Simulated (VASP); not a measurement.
Wanted: the native input for a VASP 6.6.1 run.

* Task: single point
* Functional: LDA
* Potentials or basis: VASP PAW LDA potentials, release 64 (Cl, Te, Li_sv)
* Cutoff: 750 eV
* k mesh: 4 × 4 × 4
* Occupations: gaussian, width 0.05 eV
* Spin: no spin polarisation
* Dipole correction: no
* Further INCAR settings: ALGO = Normal; EDIFF = 1e-06; NBANDS = 19

The structure of Li3TeCl lies in POSCAR:

```
Li3TeCl
1.0
    5.0646323731      0.0000000000      0.0000000000
    0.0000000000      5.0646323731      0.0000000000
    0.0000000000      0.0000000000      5.0646323731
Cl Te Li
1 1 3
Direct
    0.0000000000      0.0000000000      0.0000000000
    0.5000000000      0.5000000000      0.5000000000
    0.5000000000      0.5000000000      0.0000000000
    0.5000000000      0.0000000000      0.5000000000
    0.0000000000      0.5000000000      0.5000000000
```

The input as run:

INCAR

```
  PREC = Accurate
  ENCUT = 750
  EDIFF = 1E-6
  ISMEAR = 0
  SIGMA = 0.05
  LREAL = F
  LASPH = T
  NELM = 120
  ALGO = Normal
  ISIF = 2
  LWAVE = F
  LCHARG = F
  NBANDS = 19
  GGA_COMPAT = F
```

KPOINTS

```
regular mesh
0
Gamma
  4 4 4
```

Potentials or basis: VASP PAW LDA potentials, release 64 (Cl, Te, Li_sv).

The run is started by

```sh
$ cat potpaw_LDA.64/Cl/POTCAR potpaw_LDA.64/Te/POTCAR potpaw_LDA.64/Li_sv/POTCAR > POTCAR
$ mpirun -np 1 vasp_std > vasp.out
```

It gave:

```
Pressure               : -0.2 GPa
Band gap on the k mesh : 3.32 eV
```

Caveat: spin-orbit coupling is left out, which moves the levels of the heavy elements.

Wall time 46 s on 1 thread of Intel(R) Xeon(R) Processor (Emerald Rapids), on a shared host, peak memory 0.26 GiB.
